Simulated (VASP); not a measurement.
Here is a VASP 6.6.1 calculation.

File POSCAR:

```
NiO
1.0
    0.0000000000      2.2406300000      2.2406300000
    2.2406300000      0.0000000000      2.2406300000
    2.2406300000      2.2406300000      0.0000000000
Ni O
1 1
Direct
    0.0000000000      0.0000000000      0.0000000000
    0.7500000000      0.7500000000      0.7500000000
```

INCAR.step1

```
SYSTEM = NiO
ALGO = Normal ; EDIFF = 1E-5
ENCUT = 600 ; GGA = PE
ISMEAR = -1 ; ISPIN = 2
LASPH = .TRUE. ; LCHARG = .FALSE.
LMAXMIX = 4 ; LORBIT = 11
LREAL = .FALSE. ; LWAVE = .TRUE.
MAGMOM = 1 0 ; NBANDS = 19
NELM = 150 ; PREC = Accurate
SIGMA = 0.05
```

Contents of INCAR.step2:

```
SYSTEM = NiO
AEXX = 0.2 ; AGGAC = 0.81
AGGAX = 0.72 ; ALDAC = 0.19
ALGO = Normal ; EDIFF = 1E-6
EDIFFG = -0.01 ; ENCUT = 600
GGA = B3 ; IBRION = 2
ISIF = 3 ; ISMEAR = -1
ISPIN = 2 ; ISTART = 1
LASPH = .TRUE. ; LCHARG = .FALSE.
LHFCALC = .TRUE. ; LMAXMIX = 4
LORBIT = 11 ; LREAL = .FALSE.
LWAVE = .FALSE. ; MAGMOM = 1 0
NELM = 150 ; NSW = 60
PREC = Accurate ; PRECFOCK = Normal
SIGMA = 0.05
```

The input KPOINTS:

```
k-points
0
G
  5 5 5
  0 0 0
```

Potentials or basis: VASP PAW PBE potentials, release 64 (Ni, O).

Run with:

```sh
$ cat potpaw_PBE.64/Ni/POTCAR potpaw_PBE.64/O/POTCAR > POTCAR
$ cp INCAR.step1 INCAR
$ mpirun -np 1 vasp_std > vasp.out
$ cp INCAR.step2 INCAR
$ mpirun -np 1 vasp_std > vasp.out
```

(1) Estimate the net moment.

(2) Estimate the relaxed cell.

(3) Estimate the band gap on the k mesh.

Answers

(1) 2.00 μB per cell.

(2) a = 3.179 Å, b = 3.179 Å, c = 3.179 Å, α = 60.00°, β = 60.00°, γ = 60.00°.

(3) zero (filled and empty bands overlap).

Caveat: a cell with one magnetic atom can't hold antiferromagnetic order, which such compounds often take.

The B3LYP cell relaxation behind this (2 atoms in its input) took 80 min of wall time on one MPI rank of virtual AMD Turin. The host was shared with other jobs.
